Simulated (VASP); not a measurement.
# BAs (F-43m) in VASP: a series of runs

The runs below take BAs through single point, with PBE.

All numbers are computed with VASP 6.6.1; they aren't measurements. Logs are shortened: lines on timing, memory, paths and dates and some standing lists are left out, and cuts for length are marked.

### 1 The cell of the first run

It takes space group F-43m (No. 216, cubic). Conventional cell: a = 4.660 Å, b = 4.660 Å, c = 4.660 Å, α = 90.00°, β = 90.00°, γ = 90.00°. B (site symmetry -43m) has 4 As at 2.02 Å within 2.7 Å. As (site symmetry -43m) has 4 B at 2.02 Å within 2.7 Å.

### 2 Single point, PBE (12.65 Å³/atom)

INCAR

```
PREC = Accurate ; ENCUT = 500
EDIFF = 1E-6 ; ISMEAR = 0
SIGMA = 0.02 ; LREAL = False
LASPH = True ; NELM = 120
ALGO = Normal ; ISIF = 2
LWAVE = False ; LCHARG = False
GGA = PE ; NBANDS = 11
GGA_COMPAT = False
```

KPOINTS

```
Automatic mesh
0
Gamma
  10 10 10
```

POSCAR

```
BAs
1.0
    0.0000000000      2.3301939072      2.3301939072
    2.3301939072      0.0000000000      2.3301939072
    2.3301939072      2.3301939072      0.0000000000
B As
1 1
Direct
    0.0000000000      0.0000000000      0.0000000000
    0.2500000000      0.2500000000      0.2500000000
```

Potentials or basis: VASP PAW PBE potentials, release 64 (B, As).

Command:

```bash
$ cat potpaw_PBE.64/B/POTCAR potpaw_PBE.64/As/POTCAR > POTCAR
$ mpirun -np 1 vasp_std > vasp.out
```

OUTCAR:

```text
PREC = Accurate
   ENCUT = 500
   EDIFF = 1E-6
   ISMEAR = 0
   LREAL = False
   LASPH = True
   NELM = 120
   ISIF = 2
   GGA = PE

 ion  position               nearest neighbor table
   1  0.000  0.000  0.000-   2 2.02   2 2.02   2 2.02   2 2.02
   2  0.250  0.250  0.250-   1 2.02   1 2.02   1 2.02   1 2.02

  LATTYP: Found a face centered cubic cell.
 ALAT       =     4.6603878144

  Lattice vectors:

 A1 = (   0.0000000000,   2.3301939072,   2.3301939072)
 A2 = (   2.3301939072,   0.0000000000,   2.3301939072)
 A3 = (   2.3301939072,   2.3301939072,   0.0000000000)

Analysis of symmetry for initial positions (statically):
=====================================================================
 Subroutine PRICEL returns:
 Original cell was already a primitive cell.

 Routine SETGRP: Setting up the symmetry group for a
 face centered cubic supercell.

 Subroutine GETGRP returns: Found 24 space group operations
 (whereof 24 operations were pure point group operations)
 out of a pool of 48 trial point group operations.

The static configuration has the point symmetry T_d .

Analysis of symmetry for dynamics (positions and initial velocities):
=====================================================================
 Subroutine PRICEL returns:
 Original cell was already a primitive cell.

 Routine SETGRP: Setting up the symmetry group for a
 face centered cubic supercell.

 Subroutine GETGRP returns: Found 24 space group operations
 (whereof 24 operations were pure point group operations)
 out of a pool of 48 trial point group operations.

The dynamic configuration has the point symmetry T_d .

 Subroutine INISYM returns: Found 24 space group operations
 (whereof 24 operations are pure point group operations),
 and found     1 'primitive' translations

----------------------------------------------------------------------------------------

                                     Primitive cell

  volume of cell :      25.3050

  direct lattice vectors                    reciprocal lattice vectors
     0.000000000  2.330193907  2.330193907    -0.214574417  0.214574417  0.214574417
     2.330193907  0.000000000  2.330193907     0.214574417 -0.214574417  0.214574417
     2.330193907  2.330193907  0.000000000     0.214574417  0.214574417 -0.214574417

  length of vectors
     3.295391827  3.295391827  3.295391827     0.371653793  0.371653793  0.371653793

  position of ions in fractional coordinates (direct lattice)
     0.000000000  0.000000000  0.000000000
     0.250000000  0.250000000  0.250000000

  ion indices of the primitive-cell ions
   primitive index   ion index
                 1           1
                 2           2

----------------------------------------------------------------------------------------

 KPOINTS: Automatic mesh

Automatic generation of k-mesh.
 Grid dimensions read from file:
 generate k-points for:   10   10   10

 Generating k-lattice:

  Cartesian coordinates                     Fractional coordinates (reciprocal lattice)
    -0.021457442  0.021457442  0.021457442     0.100000000  0.000000000  0.000000000
     0.021457442 -0.021457442  0.021457442     0.000000000  0.100000000  0.000000000
     0.021457442  0.021457442 -0.021457442     0.000000000  0.000000000  0.100000000

  Length of vectors
     0.037165379  0.037165379  0.037165379

  Shift w.r.t. Gamma in fractional coordinates (k-lattice)
     0.000000000  0.000000000  0.000000000

 Subroutine IBZKPT returns following result:
 ===========================================

 Found     47 irreducible k-points:

 Following reciprocal coordinates:
            Coordinates               Weight
  0.000000  0.000000  0.000000      1.000000
  0.100000  0.000000  0.000000      8.000000
  0.200000  0.000000  0.000000      8.000000
  0.300000  0.000000  0.000000      8.000000
  0.400000  0.000000  0.000000      8.000000
  0.500000  0.000000  0.000000      4.000000
[... 16 lines left out ...]
  0.300000  0.300000  0.000000      6.000000
  0.400000  0.300000  0.000000     24.000000
 [... further k-points ...]
   k-points           NKPTS =     47   k-points in BZ     NKDIM =     47   number of bands    NBANDS=     11
   number of dos      NEDOS =    301   number of ions     NIONS =      2
   total plane-waves  NPLWV =  13824
   dimension x,y,z NGX =    24 NGY =   24 NGZ =   24
   dimension x,y,z NGXF=    48 NGYF=   48 NGZF=   48
   ions per type =               1   1
   NGX,Y,Z   is equivalent  to a cutoff of  12.11, 12.11, 12.11 a.u.
   NGXF,Y,Z  is equivalent  to a cutoff of  24.22, 24.22, 24.22 a.u.
 SYSTEM =  unknown system
   PREC   = accura    normal or accurate (medium, high low for compatibility)
   ISTART =      0    job   : 0-new  1-cont  2-samecut
   ICHARG =      2    charge: 1-file 2-atom 10-const
   ISPIN  =      1    spin polarized calculation?
   LNONCOLLINEAR =      F non collinear calculations
   LSORBIT =      F    spin-orbit coupling
   LASPH  =      T    aspherical Exc in radial PAW
   ENCUT  =  500.0 eV  36.75 Ry    6.06 a.u.   6.01  6.01  6.01*2*pi/ulx,y,z
   NELM   =    120;   NELMIN=  2; NELMDL= -5     # of ELM steps
   EDIFF  = 0.1E-05   stopping-criterion for ELM
   LREAL  =      F    real-space projection
   EDIFFG = 0.1E-04   stopping-criterion for IOM
   NSW    =      0    number of steps for IOM
   IBRION =     -1    ionic relax: 0-MD 1-quasi-New 2-CG
   NFREE  =      0    steps in history (QN), initial steepest desc. (CG)
   ISIF   =      2    stress and relaxation
   ISYM   =      2    0-nonsym 1-usesym 2-fastsym
   POTIM  = 0.5000    time-step for ionic-motion
   TEBEG  =    0.0;   TEEND  =   0.0 temperature during run
   PSTRESS=    0.0 pullay stress
   NELECT =       8.0000    total number of electrons
   NUPDOWN=      -1.0000    fix difference up-down
   EMIN   =  10.00;   EMAX   =-10.00  energy-range for DOS
   EFERMI =   0.00;   METHOD = LEGACY
   ISMEAR =     0;   SIGMA  =   0.02  broadening in eV -4-tet -1-fermi 0-gaus
   EFERMI_NEDOS =   21; number of points for ismear=-14 and -15
   IALGO  =     38    algorithm
   IMIX   =      4    mixing-type and parameters
     AMIX     =   0.40;   BMIX     =  1.00
     AMIX_MAG =   1.60;   BMIX_MAG =  1.00
  volume/ion in A,a.u.               =      12.65        85.38
  Fermi-wavevector in a.u.,A,eV,Ry     =   1.115243  2.107503 16.922471  1.243767
  Thomas-Fermi vector in A             =   2.251846
   LORBIT       =      0    0 simple, 1 ext, 2 COOP (PROOUT), +10 PAW based schemes
   GGA     = PE    functional components
   LHFCALC =     F    Hartree Fock is set to
   AEXX    =    0.0000 exact exchange contribution
   IVDW    =     0    specifies the selected vdW correction
   LEPSILON=     F    determine dielectric tensor
   LRPA    =     F    only Hartree local field effects (RPA)
 non-spin polarized calculation
 Gauss-broadening in eV      SIGMA  =   0.02
  energy-cutoff  :      500.00
  volume of cell :       25.30
 maximum number of plane-waves:       656
   NGX = 13   NGY = 13   NGZ = 13

 number of electron       8.0000001 magnetization

 Free energy of the ion-electron system (eV)
  ---------------------------------------------------
  ext. energy  EPLUGINS =         0.00000000
  ---------------------------------------------------
  free energy    TOTEN  =       -11.29222938 eV

  energy without entropy =      -11.29222938  energy(sigma->0) =      -11.29222938

 E-fermi :   7.1483     XC(G=0): -10.9084

 val. band max:        6.9708596956   @ k =   0.0000   0.0000   0.0000
 cond. band min:       8.0668321555   @ k =   0.4000   0.4000   0.0000
 fundamental gap:      1.0959724599
 Fermi energy:         7.1482929645

 k-point     1 :       0.0000    0.0000    0.0000
  band No.  band energies     occupation
      1      -9.1301      2.00000
      2       6.9709      2.00000
      3       6.9709      2.00000
      4       6.9709      2.00000
      5      10.3451      0.00000
      6      10.3451      0.00000
      7      10.3451      0.00000
      8      12.6195      0.00000
      9      16.9331      0.00000
     10      20.2286      0.00000
     11      20.2286      0.00000

 k-point     2 :       0.1000    0.0000    0.0000
  band No.  band energies     occupation
      1      -8.9545      2.00000
      2       5.5246      2.00000
      3       6.6426      2.00000
      4       6.6426      2.00000
      5      10.6297      0.00000
      6      10.7750      0.00000
      7      10.7750      0.00000
      8      13.3416      0.00000
      9      17.6371      0.00000
     10      19.0639      0.00000
     11      19.0639      0.00000

 k-point     3 :       0.2000    0.0000    0.0000
  band No.  band energies     occupation
      1      -8.4352      2.00000
      2       3.0346      2.00000
      3       6.0248      2.00000
      4       6.0248      2.00000
      5      10.5449      0.00000
      6      11.5313      0.00000
      7      11.5313      0.00000
      8      14.7695      0.00000
      9      18.3079      0.00000
     10      18.3079      0.00000
     11      18.6408      0.00000

 k-point     4 :       0.3000    0.0000    0.0000
  band No.  band energies     occupation
      1      -7.6056      2.00000
      2       0.5984      2.00000
      3       5.4832      2.00000
      4       5.4832      2.00000
      5      10.3240      0.00000
      6      11.9131      0.00000
      7      11.9131      0.00000
      8      15.8052      0.00000
      9      18.7956      0.00000
     10      18.8304      0.00000
     11      18.8304      0.00000
[... 239 lines left out ...]
 k-point    22 :      -0.2000    0.2000    0.0000
  band No.  band energies     occupation
      1      -7.3226      2.00000
      2       1.2948      2.00000
      3       2.5756      2.00000
      4       5.5858      2.00000
      5      11.1717      0.00000
      6      12.2890      0.00000
      7      13.2880      0.00000
      8      14.3658      0.00000
      9      16.9616      0.00000
     10      20.0939      0.00000
     11      21.9618      0.00000

 k-point    23 :       0.3000    0.3000    0.0000
  band No.  band energies     occupation
      1      -7.0727      2.00000
      2       1.6535      2.00000
      3       3.5246      2.00000
      4       3.5246      2.00000
      5       8.3142      0.00000
      6      10.6486      0.00000
      7      15.9053      0.00000
      8      15.9053      0.00000
      9      18.6637      0.00000
     10      22.4702      0.00000
     11      22.9465      0.00000

 k-point    24 :       0.4000    0.3000    0.0000
  band No.  band energies     occupation
      1      -6.2803      2.00000
      2       0.3083      2.00000
      3       2.6776      2.00000
      4       3.2077      2.00000
      5       8.6251      0.00000
      6      10.3792      0.00000
      7      16.3526      0.00000
      8      16.5342      0.00000
      9      19.6869      0.00000
     10      23.3382      0.00000
     11      23.7736      0.00000

 [... further k-points ...]

------------------------ aborting loop because EDIFF is reached ----------------------------------------

  FORCE on cell =-STRESS in cart. coord.  units (eV):
  Direction    XX          YY          ZZ          XY          YZ          ZX
  --------------------------------------------------------------------------------------
  -------------------------------------------------------------------------------------
  Total        2.5249208      2.5249208      2.5249208      0.0000000      0.0000000     -0.0000000
  in kB      159.8645460    159.8645460    159.8645460      0.0000000      0.0000000     -0.0000000
  external PRESSURE =     159.8645460 kB  Pullay stress =       0.0000000 kB

 VOLUME and BASIS-vectors are now :
 -----------------------------------------------------------------------------
  energy-cutoff  :      500.00
  volume of cell :       25.30
      direct lattice vectors                 reciprocal lattice vectors
     0.000000000  2.330193907  2.330193907    -0.214574417  0.214574417  0.214574417
     2.330193907  0.000000000  2.330193907     0.214574417 -0.214574417  0.214574417
     2.330193907  2.330193907  0.000000000     0.214574417  0.214574417 -0.214574417

 POSITION                                       TOTAL-FORCE (eV/Angst)
 -----------------------------------------------------------------------------------
      0.00000      0.00000      0.00000        -0.000000     -0.000000     -0.000000
      1.16510      1.16510      1.16510         0.000000      0.000000      0.000000
 -----------------------------------------------------------------------------------
    total drift:                                0.000000      0.000000      0.000000

  FREE ENERGIE OF THE ION-ELECTRON SYSTEM (eV)
  ---------------------------------------------------
  free  energy   TOTEN  =       -11.2922293821 eV

  energy  without entropy=      -11.2922293821  energy(sigma->0) =      -11.29222938
```

Wall time 8.9 s (1 thread of Intel Xeon 8481C, shared host); peak memory 0.14 GiB.

What came out:

```
Free energy            : -11.2922 eV
Pressure               : 16.0 GPa
Band gap on the k mesh : 1.10 eV (least direct gap 3.37 eV)
```

Caveat: the cell stands under pressure. A k mesh can miss the band edges.

### 3 Single point, PBE (15.16 Å³/atom)

This run uses another cell than the first one, of 15.16 Å³/atom.

INCAR

```
SYSTEM = BAs
  ALGO = Normal
  EDIFF = 1E-6
  ENCUT = 500
  GGA = PE
  GGA_COMPAT = .False.
  ISIF = 2
  ISMEAR = 0
  LASPH = .True.
  LCHARG = .False.
  LREAL = .False.
  LWAVE = .False.
  NBANDS = 11
  NELM = 120
  PREC = Accurate
  SIGMA = 0.02
```

KPOINTS

```
k-points
0
Gamma
  10 10 10
  0 0 0
```

POSCAR

```
BAs
1.0
    0.0000000000      2.4746878775      2.4746878775
    2.4746878775      0.0000000000      2.4746878775
    2.4746878775      2.4746878775      0.0000000000
B As
1 1
Direct
    0.0000000000      0.0000000000      0.0000000000
    0.2500000000      0.2500000000      0.2500000000
```

Potentials or basis: VASP PAW PBE potentials, release 64 (B, As).

Command:

```bash
$ cat potpaw_PBE.64/B/POTCAR potpaw_PBE.64/As/POTCAR > POTCAR
$ mpirun -np 1 vasp_std > vasp.out
```

Run time: 20 s. Hardware: 1 thread of Intel Xeon 8481C, shared host; peak memory 0.16 GiB.

The run converged. Its results:

| Item | Value |
| --- | --- |
| Free energy | -11.3417 eV |
| Pressure | -9.1 GPa |
| Band gap on the k mesh | 1.28 eV (least direct gap 3.15 eV) |

Levels at points of the mesh, in eV from the valence-band top:
```
           k point  band 1  band 2  band 3  band 4  band 5  band 6  band 7  band 8
(0.00, 0.00, 0.00)  -14.48    0.00    0.00    0.00    3.15    3.15    3.15    3.38
(0.50, 0.00, 0.00)  -11.98   -8.05   -1.64   -1.64    2.10    4.65    4.65    8.62
(0.50, 0.50, 0.00)  -10.83   -7.96   -3.65   -3.65    1.53    1.55   10.38   10.38
```

Caveat: the cell stands under tension.

### 4 Single point, PBE (14.18 Å³/atom)

This run uses another cell than the first one, of 14.18 Å³/atom.

INCAR

```
PREC = Accurate
ENCUT = 500
EDIFF = 1E-6
ISMEAR = 0
SIGMA = 0.01
LREAL = F
LASPH = T
NELM = 120
ALGO = Normal
ISIF = 2
LWAVE = F
LCHARG = F
GGA = PE
NBANDS = 11
GGA_COMPAT = F
```

KPOINTS

```
regular mesh
0
Gamma
  10 10 10
```

POSCAR

```
BAs
1.0
    0.0000000000      2.4205366094      2.4205366094
    2.4205366094      0.0000000000      2.4205366094
    2.4205366094      2.4205366094      0.0000000000
B As
1 1
Direct
    0.0000000000      0.0000000000      0.0000000000
    0.2500000000      0.2500000000      0.2500000000
```

Command:

```bash
$ cat potpaw_PBE.64/B/POTCAR potpaw_PBE.64/As/POTCAR > POTCAR
$ mpirun -np 1 vasp_std > vasp.out
```

Wall time 15 s (1 thread of Intel Xeon 8481C, shared host); peak memory 0.16 GiB.

It converged, with:

```
Free energy            : -11.4109 eV
Pressure               : -2.0 GPa
Band gap on the k mesh : 1.22 eV (least direct gap 3.23 eV)
```

Levels at points of the mesh, in eV from the valence-band top:
| k point | band 1 | band 2 | band 3 | band 4 | band 5 | band 6 | band 7 | band 8 | band 9 |
| --- | --- | --- | --- | --- | --- | --- | --- | --- | --- |
| (0.00, 0.00, 0.00) | -15.04 | 0.00 | 0.00 | 0.00 | 3.23 | 3.23 | 3.23 | 4.18 | 9.39 |
| (0.50, 0.00, 0.00) | -12.31 | -8.50 | -1.75 | -1.75 | 2.46 | 4.73 | 4.73 | 8.78 | 12.43 |
| (0.50, 0.50, 0.00) | -11.06 | -8.31 | -3.92 | -3.92 | 1.48 | 1.48 | 10.99 | 10.99 | 12.51 |

A k mesh can miss the band edges.

### 5 Overview

| cell | smearing | gap on the mesh (eV) | pressure (GPa) |
| --- | --- | --- | --- |
| a = 3.295 Å, angles 60.0°, 2 atoms | gaussian 0.02 eV | 1.10 | 16.0 |
| a = 3.500 Å, angles 60.0°, 2 atoms | gaussian 0.02 eV | 1.28 | -9.1 |
| a = 3.423 Å, angles 60.0°, 2 atoms | gaussian 0.01 eV | 1.22 | -2.0 |

Alike in all rows: task single point; level PBE; potentials or basis VASP PAW PBE potentials, release 64 (B, As); no spin polarisation; k mesh 10 × 10 × 10; cutoff (eV) 500.

Caveats: the cell stands under pressure (at least some runs); the cell stands under tension (at least some runs).

Absolute energies hang on the potentials; compare differences alone.
